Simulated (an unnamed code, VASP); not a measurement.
**One calculation of AgCl, two programs**

```xyz
4
Lattice="1.8709 -5.5566 0.0000 1.8709 5.5566 0.0000 0.0000 0.0000 3.9240" Properties=species:S:1:pos:R:3 pbc="T T T"
Ag    1.8709    1.1496    2.9430
Ag    1.8709   -1.1496    0.9810
Cl    1.8709   -4.0613    0.9810
Cl    1.8709    4.0613    2.9430
```

Alike in both runs: task single point; functional PBE; k mesh 12 × 12 × 10; occupations gaussian, width 0.05 eV; no spin polarisation.

```csv
,VASP,unnamed code
version,VASP 6.6.1,unnamed code
potentials or method,"VASP PAW PBE potentials, release 64 (Ag, Cl)","scalar-relativistic, plane waves, PAW"
plane-wave cutoff (eV),520,420
valence electrons in the cell,36,52
```

```csv
,VASP,unnamed code,unnamed code less VASP
gap on the k mesh at the Fermi level (eV),0.46,0.46,0.000
pressure (GPa),1.6,1.7,+0.14
"traceless stress, the component that is largest in VASP (GPa)",0.11,0.07,-0.045
rms of the force components (eV/Å),0.006,0.006,+0.0003
```

Atom by atom the forces differ by 0.002 eV/Å (rms over components). VASP's potentials hold 36 valence electrons a cell and the unnamed code's 52, so a difference there can come from the potentials and not from the codes.

Cost of the runs:

- unnamed code: 281 s of wall time on 1 thread of an Arm Neoverse N1, started by `dft run input.yaml --threads 1 --pin off --max-ram 3072MiB --backend cpu --events-out ev --progress --plain --runs-dir out`.

Each time is that of a single run on a shared host, so it is rough. A run may also have computed things that aren't shown. The unnamed code was a development build. These times show the scale of the cost.
